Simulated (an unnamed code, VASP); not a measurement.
Two plane-wave programs on PtS2

Contents of INCAR:

```
SYSTEM = PtS2
PREC     = Accurate       ! precision mode
ENCUT    = 520            ! plane-wave cutoff, eV
EDIFF    = 1E-7           ! SCF threshold, eV
ISMEAR   = -1             ! smearing method
SIGMA    = 0.02           ! smearing width, eV
LREAL    = .False.        ! projectors in reciprocal space
LASPH    = .True.         ! aspherical terms in the spheres
NELM     = 60             ! most SCF steps
ALGO     = Normal         ! electronic algorithm
ISIF     = 2              ! what is computed and relaxed
LWAVE    = .False.        ! write WAVECAR
LCHARG   = .False.        ! write CHGCAR
LDIPOL   = .True.       
IDIPOL   = 3            
DIPOL    = 0.5 0.5 0.303
GGA      = PE             ! functional
NBANDS   = 18             ! bands
```

The input KPOINTS:

```
regular mesh
0
Gamma
  12 12 1
  0 0 0
```

The input POSCAR:

```
PtS2
1.0
    3.6795233557      0.0000000000      0.0000000000
   -1.8397616779      3.1865606999      0.0000000000
    0.0000000000      0.0000000000     29.6849614792
Pt S
1 2
Direct
    0.0000000000      0.0000000000      0.3031838194
    0.3333333333      0.6666666667      0.3424435109
    0.6666666667      0.3333333333      0.2639241279
```

Input for the unnamed code:

```yaml
crystal:
  lattice:
    - [3.6795233557, 0.0, 0.0]
    - [-1.8397616779, 3.1865606999, 0.0]
    - [0.0, 0.0, 29.6849614792]
  atoms:
    - { symbol: Pt, position: [0.0, 0.0, 0.3031838194] }
    - { symbol: S, position: [0.3333333333, 0.6666666667, 0.3424435109] }
    - { symbol: S, position: [0.6666666667, 0.3333333333, 0.2639241279] }
  periodic: [true, true, false]
kpoints:
  mp_grid: { grid: [12, 12, 1] }
  band_path:
    path:
      - [0.0, 0.0, 0.0]
      - [0.5, 0.0, 0.0]
      - [0.3333333333, 0.3333333333, 0.0]
      - [0.2, 0.0, 0.0]
      - [0.151042, 0.15625, 0.0]
      - [0.0, 0.244792, 0.0]
    npoints: 1
hamiltonian:
  xc: pbe
scf:
  occupations: { method: fermi_dirac, width: 0.02 }
  n_extra_bands: 4
output:
  forces: true
  stress: true
  eigenvalues: true
```

Change from the starting cell: hydrostatic strain +4.0%.

Alike in both runs: task single point; functional PBE; k mesh 12 × 12 × 1; occupations fermi-dirac, width 0.02 eV; no spin polarisation.

|  | VASP | unnamed code |
| --- | --- | --- |
| version | VASP 6.6.1 | unnamed code |
| potentials or method | VASP PAW PBE potentials, release 64 (Pt, S) | plane waves, PAW |
| plane-wave cutoff (eV) | 520 | 420 |
| valence electrons in the cell | 22 | 30 |

```tsv
	VASP	unnamed code	unnamed code less VASP
gap on the k mesh at the Fermi level (eV)	1.56	1.55	-0.005
rms of the force components (eV/Å)	0.017	0.032	+0.0149
```

Atom by atom the forces differ by 0.015 eV/Å (rms over components). VASP's potentials hold 22 valence electrons a cell and the unnamed code's 30, so a difference there can come from the potentials and not from the codes.

Spin-orbit coupling is off throughout.

Run times:

- unnamed code: 3.9 s of wall time on 2 threads of an AMD EPYC 7R13 (Zen 3), started by `dft run input.yaml --threads 2 --pin off --max-ram 20275MiB --backend cpu --events-out ev --progress --plain --runs-dir out`.

Each time is that of a single run on a host shared with other jobs, which can slow it. A time includes anything else that the run computed. The unnamed code was a development build.
